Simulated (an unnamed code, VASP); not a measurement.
**One calculation of P, two programs**

INCAR

```
SYSTEM = P
ALGO     = Normal         ! electronic algorithm
EDIFF    = 1E-6           ! SCF threshold, eV
EDIFFG   = -0.01          ! ionic threshold
ENCUT    = 600            ! plane-wave cutoff, eV
GGA      = PE             ! functional
IBRION   = 2              ! ionic algorithm
ISIF     = 3              ! what is computed and relaxed
ISMEAR   = 0              ! smearing method
LASPH    = .True.         ! aspherical terms in the spheres
LCHARG   = .False.        ! write CHGCAR
LREAL    = .False.        ! projectors in reciprocal space
LWAVE    = .False.        ! write WAVECAR
NELM     = 80             ! most SCF steps
NSW      = 100            ! ionic steps
PREC     = Accurate       ! precision mode
SIGMA    = 0.1            ! smearing width, eV
```

Contents of KPOINTS:

```
k-points
0
Gamma
  34 34 34
  0 0 0
```

Contents of POSCAR:

```
P
1.0
   -1.1565459531      1.1565459531      3.9506593274
    1.1565459531     -1.1565459531      3.9506593274
    1.1565459531      1.1565459531     -3.9506593274
P
1
Direct
    0.0000000000      0.0000000000      0.0000000000
```

Input for the unnamed code:

```yaml
crystal:
  lattice:
    - [-1.1565459531, 1.1565459531, 3.9506593274]
    - [1.1565459531, -1.1565459531, 3.9506593274]
    - [1.1565459531, 1.1565459531, -3.9506593274]
  atoms:
    - { symbol: P, position: [0.0, 0.0, 0.0] }
basis:
  ecutwfc: 420
kpoints:
  mp_grid: { grid: [34, 34, 34] }
hamiltonian:
  xc: pbe
scf:
  occupations: { method: gaussian, width: 0.1 }
output:
  forces: true
  stress: true
  eigenvalues: true
relax:
  adjacent_minimum: "off"
  f_tol: 0.01
  max_steps: 80
  cell: { stress_tol: 0.05 }
```

Alike in both runs: task relaxation of cell and atoms; functional PBE; k mesh 34 × 34 × 34; occupations gaussian, width 0.1 eV; no spin polarisation.

|  | VASP | unnamed code |
| --- | --- | --- |
| version | VASP 6.6.1 | unnamed code |
| potentials or method | VASP PAW PBE potentials, release 64 (P) | scalar-relativistic, plane waves, PAW |
| plane-wave cutoff (eV) | 600 | 420 |
| valence electrons in the cell | 5 | 5 |

|  | VASP | unnamed code | unnamed code less VASP |
| --- | --- | --- | --- |
| gap on the k mesh at the Fermi level, each at its own relaxed structure (eV) | none | none | - |
| relaxed volume (Å³/atom) | 20.65 | 20.26 | -0.390 |
| relaxed length of the cell vector where the two differ most in proportion (Å) | 4.267 | 4.188 | -0.0789 |

A gap of «none» marks a metal or a gap that the smearing closes.
